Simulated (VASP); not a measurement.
# NbTe (Imm2) in VASP: a series of runs, part 2 of 2

VASP 6.6.1. Earlier steps stand in the parts before.

**3. Single point, PBEsol, collinear spin**

INCAR

```
SYSTEM = NbTe
ALGO     = Normal         ! electronic algorithm
EDIFF    = 1E-6           ! SCF threshold, eV
ENCUT    = 500            ! plane-wave cutoff, eV
GGA      = PS             ! functional
GGA_COMPAT= .False.      
ISIF     = 2              ! what is computed and relaxed
ISMEAR   = 0              ! smearing method
ISPIN    = 2              ! spin polarisation
LASPH    = .True.         ! aspherical terms in the spheres
LCHARG   = .False.        ! write CHGCAR
LMAXMIX  = 4              ! l up to which the mixer works
LORBIT   = 11             ! projections on sites
LREAL    = .False.        ! projectors in reciprocal space
LWAVE    = .False.        ! write WAVECAR
MAGMOM   = 1.49 0         ! initial moments
NBANDS   = 20             ! bands
NELM     = 200            ! most SCF steps
PREC     = Accurate       ! precision mode
SIGMA    = 0.05           ! smearing width, eV
```

KPOINTS

```
k-points
0
Gamma
  8 8 8
  0 0 0
```

POSCAR

```
NbTe
1.0
    0.0156713832      3.1342766319      3.1342766319
    3.1499480151      0.0000000000      3.1499480151
    3.1342766319      3.1342766319      0.0156713832
Nb Te
1 1
Direct
    0.0000000000      0.0000000000      0.0000000000
    0.2500000000      0.2500000000      0.2500000000
```

Potentials or basis: VASP PAW PBE potentials, release 64 (Nb_sv, Te).

Started as:

```bash
> cat potpaw_PBE.64/Nb_sv/POTCAR potpaw_PBE.64/Te/POTCAR > POTCAR
> mpirun -np 1 vasp_std > vasp.out
```

OUTCAR:

```text
SYSTEM = NbTe
   EDIFF = 1E-6
   ENCUT = 500
   GGA = PS
   ISIF = 2
   ISMEAR = 0
   ISPIN = 2
   LASPH = .True.
   LORBIT = 11
   LREAL = .False.
   NELM = 200
   PREC = Accurate

 ion  position               nearest neighbor table
   1  0.000  0.000  0.000-   2 2.71   2 2.71   2 2.72   2 2.72
   2  0.250  0.250  0.250-   1 2.71   1 2.71   1 2.72   1 2.72

  LATTYP: Found a body centered orthorhombic cell.
 ALAT       =     4.4103738384
 B/A-ratio  =     1.0100502513
 C/A-ratio  =     1.4213201632

  Lattice vectors:

 A1 = (   0.0156713832,  -3.1342766319,   3.1342766319)
 A2 = (  -0.0156713832,  -3.1342766319,  -3.1342766319)
 A3 = (   3.1342766319,   3.1342766319,   0.0156713832)

Analysis of symmetry for initial positions (statically):
=====================================================================
 Subroutine PRICEL returns:
 Original cell was already a primitive cell.

 Routine SETGRP: Setting up the symmetry group for a
 body centered orthorhombic supercell.

 Subroutine GETGRP returns: Found  4 space group operations
 (whereof  4 operations were pure point group operations)
 out of a pool of  8 trial point group operations.

The static configuration has the point symmetry C_2v.

Analysis of symmetry for dynamics (positions and initial velocities):
=====================================================================
 Subroutine PRICEL returns:
 Original cell was already a primitive cell.

 Routine SETGRP: Setting up the symmetry group for a
 body centered orthorhombic supercell.

 Subroutine GETGRP returns: Found  4 space group operations
 (whereof  4 operations were pure point group operations)
 out of a pool of  8 trial point group operations.

The dynamic configuration has the point symmetry C_2v.

Analysis of structural, dynamic, and magnetic symmetry:
=====================================================================
 Subroutine PRICEL returns:
 Original cell was already a primitive cell.

 Routine SETGRP: Setting up the symmetry group for a
 body centered orthorhombic supercell.

 Subroutine GETGRP returns: Found  4 space group operations
 (whereof  4 operations were pure point group operations)
 out of a pool of  8 trial point group operations.

The overall configuration has the point symmetry C_2v.

 Subroutine INISYM returns: Found  4 space group operations
 (whereof  4 operations are pure point group operations),
 and found     1 'primitive' translations

----------------------------------------------------------------------------------------

                                     Primitive cell

  volume of cell :      61.5788

  direct lattice vectors                    reciprocal lattice vectors
     0.015671383  3.134276632  3.134276632    -0.160328083  0.159526442  0.160328083
     3.149948015  0.000000000  3.149948015     0.158732778 -0.159526442  0.158732778
     3.134276632  3.134276632  0.015671383     0.160328083  0.159526442 -0.160328083

  length of vectors
     4.432564224  4.454699204  4.432564224     0.277234330  0.275392221  0.277234330

  position of ions in fractional coordinates (direct lattice)
     0.000000000  0.000000000  0.000000000
     0.250000000  0.250000000  0.250000000

  ion indices of the primitive-cell ions
   primitive index   ion index
[... 61 lines left out ...]
   ions per type =               1   1
   NGX,Y,Z   is equivalent  to a cutoff of  12.00, 11.94, 12.00 a.u.
   NGXF,Y,Z  is equivalent  to a cutoff of  24.00, 23.88, 24.00 a.u.
 SYSTEM =  NbTe
   PREC   = accura    normal or accurate (medium, high low for compatibility)
   ISTART =      0    job   : 0-new  1-cont  2-samecut
   ICHARG =      2    charge: 1-file 2-atom 10-const
   ISPIN  =      2    spin polarized calculation?
   LNONCOLLINEAR =      F non collinear calculations
   LSORBIT =      F    spin-orbit coupling
   LASPH  =      T    aspherical Exc in radial PAW
   ENCUT  =  500.0 eV  36.75 Ry    6.06 a.u.   8.08  8.12  8.08*2*pi/ulx,y,z
   NELM   =    200;   NELMIN=  2; NELMDL= -5     # of ELM steps
   EDIFF  = 0.1E-05   stopping-criterion for ELM
   LREAL  =      F    real-space projection
   EDIFFG = 0.1E-04   stopping-criterion for IOM
   NSW    =      0    number of steps for IOM
   IBRION =     -1    ionic relax: 0-MD 1-quasi-New 2-CG
   NFREE  =      0    steps in history (QN), initial steepest desc. (CG)
   ISIF   =      2    stress and relaxation
   ISYM   =      2    0-nonsym 1-usesym 2-fastsym
   POTIM  = 0.5000    time-step for ionic-motion
   TEBEG  =    0.0;   TEEND  =   0.0 temperature during run
   PSTRESS=    0.0 pullay stress
   NELECT =      19.0000    total number of electrons
   NUPDOWN=      -1.0000    fix difference up-down
   EMIN   =  10.00;   EMAX   =-10.00  energy-range for DOS
   EFERMI =   0.00;   METHOD = LEGACY
   ISMEAR =     0;   SIGMA  =   0.05  broadening in eV -4-tet -1-fermi 0-gaus
   EFERMI_NEDOS =   21; number of points for ismear=-14 and -15
   IALGO  =     38    algorithm
   IMIX   =      4    mixing-type and parameters
     AMIX     =   0.40;   BMIX     =  1.00
     AMIX_MAG =   1.60;   BMIX_MAG =  1.00
  volume/ion in A,a.u.               =      30.79       207.78
  Fermi-wavevector in a.u.,A,eV,Ry     =   1.106239  2.090489 16.650332  1.223765
  Thomas-Fermi vector in A             =   2.242737
   LORBIT       =     11    0 simple, 1 ext, 2 COOP (PROOUT), +10 PAW based schemes
   GGA     = PS    functional components
   LHFCALC =     F    Hartree Fock is set to
   AEXX    =    0.0000 exact exchange contribution
   IVDW    =     0    specifies the selected vdW correction
   LEPSILON=     F    determine dielectric tensor
   LRPA    =     F    only Hartree local field effects (RPA)
 spin polarized calculation
 Gauss-broadening in eV      SIGMA  =   0.05
  energy-cutoff  :      500.00
  volume of cell :       61.58
 maximum number of plane-waves:      1588
   NGX = 17   NGY = 17   NGZ = 17

 number of electron      18.9999998 magnetization       2.0234047

 Free energy of the ion-electron system (eV)
  ---------------------------------------------------
  ext. energy  EPLUGINS =         0.00000000
  ---------------------------------------------------
  free energy    TOTEN  =       -13.18741804 eV

  energy without entropy =      -13.18352439  energy(sigma->0) =      -13.18547122

 E-fermi :   6.3033     XC(G=0):  -9.5160

 val. band max:        6.3021673614   @ k =  -0.3750   0.2500   0.0000
 cond. band min:       6.3048203838   @ k =   0.2500  -0.3750   0.1250
 fundamental gap:      0.0026530224
 Fermi energy:         6.3032585191

 spin component 1

 k-point     1 :       0.0000    0.0000    0.0000
  band No.  band energies     occupation
      1     -49.1103      1.00000
      2     -25.3120      1.00000
      3     -25.3113      1.00000
      4     -25.3105      1.00000
      5      -6.1437      1.00000
      6       2.3666      1.00000
[... 541 lines left out ...]
     19      16.6279      0.00000
     20      18.1066      0.00000

 [... further k-points ...]

 spin component 2

 k-point     1 :       0.0000    0.0000    0.0000
  band No.  band energies     occupation
      1     -48.1694      1.00000
      2     -24.2387      1.00000
      3     -24.2381      1.00000
      4     -24.2374      1.00000
      5      -6.0241      1.00000
      6       2.7906      1.00000
[... 541 lines left out ...]
     19      16.9620      0.00000
     20      18.6421      0.00000

 [... further k-points ...]
[... 5 lines left out ...]
  --------------------------------------------------------------------------------------
  -------------------------------------------------------------------------------------
  Total       -0.0176163     -0.0160571     -0.0176163      0.0000000      0.0000000     -0.2074891
  in kB       -0.4583461     -0.4177788     -0.4583461      0.0000000      0.0000000     -5.3985211
  external PRESSURE =      -0.4448237 kB  Pullay stress =       0.0000000 kB

 VOLUME and BASIS-vectors are now :
 -----------------------------------------------------------------------------
  energy-cutoff  :      500.00
  volume of cell :       61.58
      direct lattice vectors                 reciprocal lattice vectors
     0.015671383  3.134276632  3.134276632    -0.160328083  0.159526442  0.160328083
     3.149948015  0.000000000  3.149948015     0.158732778 -0.159526442  0.158732778
     3.134276632  3.134276632  0.015671383     0.160328083  0.159526442 -0.160328083

 POSITION                                       TOTAL-FORCE (eV/Angst)
 -----------------------------------------------------------------------------------
      0.00000      0.00000      0.00000         0.000000      0.136063      0.000000
      1.57497      1.56714      1.57497        -0.000000     -0.136063     -0.000000
 -----------------------------------------------------------------------------------
    total drift:                                0.000000     -0.000156      0.000000

  FREE ENERGIE OF THE ION-ELECTRON SYSTEM (eV)
  ---------------------------------------------------
  free  energy   TOTEN  =       -13.1874180450 eV

  energy  without entropy=      -13.1835243868  energy(sigma->0) =      -13.18547122

 total charge

# of ion       s       p       d       tot
------------------------------------------
    1        2.147   5.950   2.603  10.701
    2        1.335   2.106   0.084   3.525
--------------------------------------------------
tot          3.482   8.056   2.687  14.225

 magnetization (x)

# of ion       s       p       d       tot
------------------------------------------
    1        0.028   0.009   1.424   1.461
    2       -0.012  -0.068   0.044  -0.036
--------------------------------------------------
tot          0.016  -0.059   1.468   1.425
```

Run time: 62 s. Hardware: 1 thread of Intel Xeon 6975P-C (Granite Rapids), shared host; peak memory 0.32 GiB.

Results:

- Free energy: -13.1874 eV
- Pressure: 0.0 GPa
- Largest force: 0.136 eV/Å
- Net moment: 2.02 μB per cell
- Site moments: Nb +1.46; Te -0.04 μB
- Valence electrons inside the program's atomic spheres: Nb 10.70; Te 3.52

Forces on the atoms (eV/Å):
```
Nb   0.000  0.136  0.000
Te   0.000 -0.136  0.000
```

Caveat: the PAW data sets were made with another functional, which shifts forces and pressure a little; spin-orbit coupling is left out, which moves the levels of the heavy elements.
